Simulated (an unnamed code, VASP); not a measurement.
# One calculation of C, two programs

```
C
1.0
     2.46698    0.00000    0.00000
    -1.23349    2.13646    0.00000
     0.00000    0.00000   12.07785
C
4
Direct
  0.00000 0.00000 0.25000
  0.00000 0.00000 0.75000
  0.33333 0.66667 0.25000
  0.66667 0.33333 0.75000
```

Alike in both runs: task relaxation of cell and atoms; functional PBE; k mesh 24 × 24 × 4; occupations gaussian, width 0.1 eV; no spin polarisation.

|  | VASP | unnamed code |
| --- | --- | --- |
| version | VASP 6.6.1 | unnamed code |
| potentials or method | VASP PAW PBE potentials, release 64 (C) | scalar-relativistic, plane waves, PAW |
| plane-wave cutoff (eV) | 600 | 420 |
| valence electrons in the cell | 16 | 16 |

The unnamed code gave:

| Property | Result |
| --- | --- |
| gap on the k mesh at the Fermi level, each at its own relaxed structure (eV) | none |
| relaxed volume (Å³/atom) | 15.90 |
| relaxed length of the cell vector where the two differ most in proportion (Å) | 12.072 |

Q: Which values does VASP return?

A: gap on the k mesh at the Fermi level, each at its own relaxed structure (eV): none; relaxed volume (Å³/atom): 11.05; relaxed length of the cell vector where the two differ most in proportion (Å): 8.387.

A gap of «none» marks a metal or a gap that the smearing closes. One of these differences is far larger than is usual between the two programs; its cause wasn't traced. The unnamed code's warnings: xc potential rough in thin density.

Noted on VASP's run: the volume moved by over 15 %.

Run times:

|  | VASP | unnamed code |
| --- | --- | --- |
| wall time | not given | 21 s |
| run on | 1 core | 1 thread |
| processor | AMD EPYC 7R13 | Intel Xeon at 2.7 GHz |
| launch command | `mpirun -np 1 vasp_std > vasp.out` | `dft run input.yaml --threads 1 --pin off --max-ram 2560MiB --backend cpu --events-out ev --progress --plain --runs-dir out` |

Each time is that of a single run on a shared host, so it is rough. The unnamed code's time covers its whole relaxation, of 3 steps. The unnamed code was a development build.
